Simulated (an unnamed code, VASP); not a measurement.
## Co in VASP and in the unnamed code

```
Co
1.0
     2.47067    0.00000    0.00000
    -1.23534    2.13966    0.00000
     0.00000    0.00000    4.03602
Co
2
Direct
  0.33333 0.66667 0.74014
  0.66667 0.33333 0.25986
```

Change from the starting cell: volume scaled by 0.98.

Alike in both runs: task single point; functional LDA; k mesh 12 × 12 × 7; occupations fermi-dirac, width 0.05 eV; collinear spin.

|  | VASP | unnamed code |
| --- | --- | --- |
| version | VASP 6.6.1 | unnamed code |
| potentials or method | VASP PAW LDA potentials, release 64 (Co), cutoff 520 eV | all-electron LAPW, scalar-relativistic |

The unnamed code gave:

```
gap on the k mesh at the Fermi level (eV)                     : none
pressure (GPa)                                                : -14.2
traceless stress, the component that is largest in VASP (GPa) : -1.88
rms of the force components (eV/Å)                            : 0.275
net moment per atom (μB)                                      : 1.56
size of the moment on the site where the two differ most (μB) : 1.60
```

Q: What did VASP give for the same quantities?

A: gap on the k mesh at the Fermi level (eV): none; pressure (GPa): -15.2; traceless stress, the component that is largest in VASP (GPa): -1.76; rms of the force components (eV/Å): 0.276; net moment per atom (μB): 1.52; size of the moment on the site where the two differ most (μB): 1.52.

LDA's correlation is that of Perdew and Zunger in VASP and of Perdew and Wang (1992) in the unnamed code. Site moments also hang on the region over which each program counts them. Atom by atom the forces differ by 0.002 eV/Å (rms over components). A gap of «none» marks a metal or a gap that the smearing closes. The unnamed code ran all-electron here, and VASP with PAW potentials.

Run times:

|  | VASP | unnamed code |
| --- | --- | --- |
| wall time | not given | 30 s |
| run on | 1 core | 2 threads |
| processor | AMD EPYC 7R13 (Zen 3) | Intel Xeon Platinum 8375C (Ice Lake) |
| launch command | `mpirun -np 1 vasp_std > vasp.out` | `dft run input.yaml --threads 2 --pin off --max-ram 6144MiB --backend cpu --events-out ev --progress --plain --runs-dir out` |

Each time is that of a single run on a host shared with other jobs, which can slow it. A run may also have computed things that aren't shown. The unnamed code was a development build.
